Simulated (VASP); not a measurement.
# Ir (Fm-3m) in VASP: relaxation of cell and atoms with LDA

Aim: the relaxation of cell and atoms of Ir with LDA.

Everything below comes from runs of VASP 6.6.1. Logs are shortened: lines on timing, memory, paths and dates and some standing lists are left out, and cuts for length are marked.

## 1. The cell of the first run

Symmetry: Fm-3m, No. 225, cubic system. The conventional cell has a = 3.812 Å, b = 3.812 Å, c = 3.812 Å, α = 90.00°, β = 90.00°, γ = 90.00°. Within 3.6 Å of Ir (site symmetry m-3m) lie 12 Ir at 2.70 Å.

## 2. Relaxation of cell and atoms, LDA

Contents of INCAR:

```
SYSTEM = Ir
  PREC = Accurate
  ENCUT = 500
  EDIFF = 1E-7
  ISMEAR = -1
  SIGMA = 0.15
  LREAL = .False.
  LASPH = .True.
  NELM = 120
  ALGO = Normal
  ISIF = 3
  LWAVE = .False.
  LCHARG = .False.
  IBRION = 2
  NSW = 80
  EDIFFG = -0.001
  GGA_COMPAT = .False.
  NELMIN = 4
```

Contents of KPOINTS:

```
regular mesh
0
Gamma
  16 16 16
  0 0 0
```

Contents of POSCAR:

```
Ir
1.0
    0.0000000000      1.9058703442      1.9058703442
    1.9058703442      0.0000000000      1.9058703442
    1.9058703442      1.9058703442      0.0000000000
Ir
1
Direct
    0.0000000000      0.0000000000      0.0000000000
```

Potentials or basis: VASP PAW LDA potentials, release 64 (Ir).

Run with:

```
cat potpaw_LDA.64/Ir/POTCAR > POTCAR
mpirun -np 1 vasp_std > vasp.out
```

OUTCAR:

```text
SYSTEM = Ir
   PREC = Accurate
   ENCUT = 500
   EDIFF = 1E-7
   ISMEAR = -1
   LREAL = .False.
   LASPH = .True.
   NELM = 120
   ISIF = 3
   IBRION = 2
   NSW = 80
   EDIFFG = -0.001
   NELMIN = 4

 ion  position               nearest neighbor table
   1  0.000  0.000  0.000-

  LATTYP: Found a face centered cubic cell.
 ALAT       =     3.8117406884

  Lattice vectors:

 A1 = (   0.0000000000,   1.9058703442,   1.9058703442)
 A2 = (   1.9058703442,   0.0000000000,   1.9058703442)
 A3 = (   1.9058703442,   1.9058703442,   0.0000000000)

Analysis of symmetry for initial positions (statically):
=====================================================================
 Subroutine PRICEL returns:
 Original cell was already a primitive cell.

 Routine SETGRP: Setting up the symmetry group for a
 face centered cubic supercell.

 Subroutine GETGRP returns: Found 48 space group operations
 (whereof 48 operations were pure point group operations)
 out of a pool of 48 trial point group operations.

The static configuration has the point symmetry O_h .

Analysis of symmetry for dynamics (positions and initial velocities):
=====================================================================
 Subroutine PRICEL returns:
 Original cell was already a primitive cell.

 Routine SETGRP: Setting up the symmetry group for a
 face centered cubic supercell.

 Subroutine GETGRP returns: Found 48 space group operations
 (whereof 48 operations were pure point group operations)
 out of a pool of 48 trial point group operations.

The dynamic configuration has the point symmetry O_h .

 Subroutine INISYM returns: Found 48 space group operations
 (whereof 48 operations are pure point group operations),
 and found     1 'primitive' translations

----------------------------------------------------------------------------------------

                                     Primitive cell

  volume of cell :      13.8455

  direct lattice vectors                    reciprocal lattice vectors
     0.000000000  1.905870344  1.905870344    -0.262347332  0.262347332  0.262347332
     1.905870344  0.000000000  1.905870344     0.262347332 -0.262347332  0.262347332
     1.905870344  1.905870344  0.000000000     0.262347332  0.262347332 -0.262347332

  length of vectors
     2.695307689  2.695307689  2.695307689     0.454398908  0.454398908  0.454398908

  position of ions in fractional coordinates (direct lattice)
     0.000000000  0.000000000  0.000000000

  ion indices of the primitive-cell ions
   primitive index   ion index
[... 94 lines left out ...]
  volume/ion in A,a.u.               =      13.85        93.43
  Fermi-wavevector in a.u.,A,eV,Ry     =   1.418140  2.679895 27.362948  2.011120
  Thomas-Fermi vector in A             =   2.539296
   LORBIT       =      0    0 simple, 1 ext, 2 COOP (PROOUT), +10 PAW based schemes
   GGA     = CA    functional components
   LHFCALC =     F    Hartree Fock is set to
   AEXX    =    0.0000 exact exchange contribution
   IVDW    =     0    specifies the selected vdW correction
   LEPSILON=     F    determine dielectric tensor
   LRPA    =     F    only Hartree local field effects (RPA)
 conjugate gradient relaxation of ions
 non-spin polarized calculation
  energy-cutoff  :      500.00
  volume of cell :       13.85
 maximum number of plane-waves:       363
   NGX =  9   NGY =  9   NGZ =  9

--------------------------------------- Ionic step        1  -------------------------------------------

 number of electron       9.0000001 magnetization

 Free energy of the ion-electron system (eV)
  ---------------------------------------------------
  ext. energy  EPLUGINS =         0.00000000
  ---------------------------------------------------
  free energy    TOTEN  =       -10.35472763 eV

  energy without entropy =      -10.28108523  energy(sigma->0) =      -10.31790643

------------------------ aborting loop because EDIFF is reached ----------------------------------------

  FORCE on cell =-STRESS in cart. coord.  units (eV):
  Direction    XX          YY          ZZ          XY          YZ          ZX
  --------------------------------------------------------------------------------------
  -------------------------------------------------------------------------------------
  Total        0.2754987      0.2754987      0.2754987      0.0000000      0.0000000      0.0000000
  in kB       31.8801257     31.8801257     31.8801257      0.0000000      0.0000000      0.0000000
  external PRESSURE =      31.8801257 kB  Pullay stress =       0.0000000 kB
[... 22 lines left out ...]
--------------------------------------- Ionic step        2  -------------------------------------------

 number of electron       9.0000000 magnetization

 E-fermi :   9.9779     XC(G=0): -14.0350

 val. band max:        9.9610830300   @ k =   0.5000   0.3750   0.0000
 cond. band min:       9.9844565455   @ k =  -0.3750   0.1875   0.0000
 fundamental gap:      0.0233735155
 Fermi energy:         9.9779447022

 k-point     1 :       0.0000    0.0000    0.0000
  band No.  band energies     occupation
      1      -0.9193      2.00000
      2       6.1878      2.00000
      3       6.1878      2.00000
      4       6.1878      2.00000
      5       8.8381      1.99900
      6       8.8381      1.99900
      7      24.3748      0.00000
      8      29.8041      0.00000
[... 316 lines left out ...]
  FREE ENERGIE OF THE ION-ELECTRON SYSTEM (eV)
  ---------------------------------------------------
  free  energy   TOTEN  =       -10.3557985236 eV

  energy  without entropy=      -10.2812918436  energy(sigma->0) =      -10.31854518

[... ionic steps 4 to 9 ...]

--------------------------------------- Ionic step       10  -------------------------------------------

 number of electron       9.0000001 magnetization

------------------------ aborting loop because EDIFF is reached ----------------------------------------
[... 65 lines left out ...]
--------------------------------------- Ionic step       12  -------------------------------------------

 number of electron       9.0000001 magnetization

 Free energy of the ion-electron system (eV)
  ---------------------------------------------------
  ext. energy  EPLUGINS =         0.00000000
  ---------------------------------------------------
  free energy    TOTEN  =       -10.35579875 eV

  energy without entropy =      -10.28130804  energy(sigma->0) =      -10.31855339

 E-fermi :  10.5419     XC(G=0): -14.2186

 val. band max:       10.5215895664   @ k =   0.5000   0.3750   0.0000
 cond. band min:      10.5470515011   @ k =  -0.3750   0.1875   0.0000
 fundamental gap:      0.0254619347
 Fermi energy:        10.5419046712

 k-point     1 :       0.0000    0.0000    0.0000
  band No.  band energies     occupation
      1      -0.7001      2.00000
      2       6.5586      2.00000
      3       6.5586      2.00000
      4       6.5586      2.00000
      5       9.3458      1.99931
      6       9.3458      1.99931
      7      24.8693      0.00000
      8      30.4904      0.00000
[... 281 lines left out ...]
  FREE ENERGIE OF THE ION-ELECTRON SYSTEM (eV)
  ---------------------------------------------------
  free  energy   TOTEN  =       -10.3557987489 eV

  energy  without entropy=      -10.2813080403  energy(sigma->0) =      -10.31855339

 reached required accuracy - stopping structural energy minimisation
```

CONTCAR:

```text
Ir
   1.00000000000000
     0.0000000000000000    1.9108169172439402    1.9108169172439402
     1.9108169172439402    0.0000000000000000    1.9108169172439402
     1.9108169172439402    1.9108169172439402    0.0000000000000000
  Ir
     1
Direct
     0.0000000000000000    0.0000000000000000    0.0000000000000000

  0.00000000E+00  0.00000000E+00  0.00000000E+00
```

It took 90 s on 1 thread of Intel Xeon 8259CL, shared host; peak memory 0.14 GiB.

What came out:

- Free energy: -10.3558 eV
- Relaxed volume: 13.95 Å³/atom
- Relaxed cell: a = 2.702 Å, b = 2.702 Å, c = 2.702 Å, α = 60.00°, β = 60.00°, γ = 60.00°
- Space group after relaxing (to 0.1 Å): Fm-3m (No. 225)
- Energy gained by relaxing: 1.1 meV/atom
- Ionic steps: 12
- Pressure after relaxing: 0.0 GPa
- Band gap on the k mesh: zero (an odd number of electrons rules out a gap without spin polarisation)

The path:
```
step  energy change (eV)  largest force (eV/Å)  pressure (GPa)  volume (Å³)
   1              0.0000                0.0000            3.19        13.85
   2              0.0160                0.0000          -11.75        14.40
   3             -0.0011                0.0000           -0.05        13.96
   4             -0.0011                0.0000            0.01        13.95
   5             -0.0011                0.0000            0.02        13.95
   6             -0.0011                0.0000            0.02        13.95
   7             -0.0011                0.0000            0.02        13.95
   8             -0.0011                0.0000            0.01        13.95
   9             -0.0011                0.0000            0.01        13.95
  10             -0.0011                0.0000            0.01        13.95
  11             -0.0011                0.0000            0.01        13.95
  12             -0.0011                0.0000            0.01        13.95
```

Final structure:
```xyz
1
Lattice="0.0000 1.9108 1.9108 1.9108 0.0000 1.9108 1.9108 1.9108 0.0000" Properties=species:S:1:pos:R:3 pbc="T T T"
Ir    0.0000    0.0000    0.0000
```

Caveat: spin-orbit coupling is left out, which moves the levels of the heavy elements.

The gap in the log of VASP goes by the Fermi energy; the results here count the filled bands.